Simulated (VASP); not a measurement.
Runs of VASP 6.6.1 on BAs. The structure is that of space group Fd-3m (No. 227), or close to it. The cells are those of the table. 

```tsv
task	cell	k mesh	cutoff (eV)	gap on the mesh (eV)	pressure (GPa)	relaxed volume (Å³/atom)
relaxation of cell and atoms	relaxed from a = 4.252 Å, angles 60.0°, 4 atoms	14 × 14 × 14	600	-	0.1	(a)
relaxation of cell and atoms	relaxed from a = 4.347 Å, angles 60.0°, 4 atoms	6 × 6 × 6	600	none	0.2	13.53
single point	a = 4.241 Å, angles 60.0°, 4 atoms	14 × 14 × 14	520	none	0.2	-
single point	a = 4.252 Å, angles 60.0°, 4 atoms	6 × 6 × 6	520	none	-0.2	-
single point	a = 4.347 Å, angles 60.0°, 4 atoms	6 × 6 × 6	520	none	-5.3	-
```

Alike in all rows: level PBE; potentials or basis VASP PAW PBE potentials, release 64 (B, As); no spin polarisation; smearing gaussian 0.1 eV.

Task: Estimate the missing entries.

Result: (a) 13.50.

Caveats: the highest band is partly filled, so the run has too few bands (at least some runs); the cell stands under tension (at least some runs).

A k mesh can miss the band edges, and the runs leave out spin-orbit coupling on As.

A gap of «none» marks levels without a gap at the run's occupations.

Wall-clock times with 4 atoms in the input: PBE single point (3 runs), 8.2 to 40 s each; PBE cell relaxation (2 runs), 18 to 76 s each. They ran on one MPI rank of AMD EPYC 9R45 (Zen 5). Launch command: `mpirun -np 1 vasp_std > vasp.out`. Each time covers all that its run computed. The hosts were shared, so the times are rough.
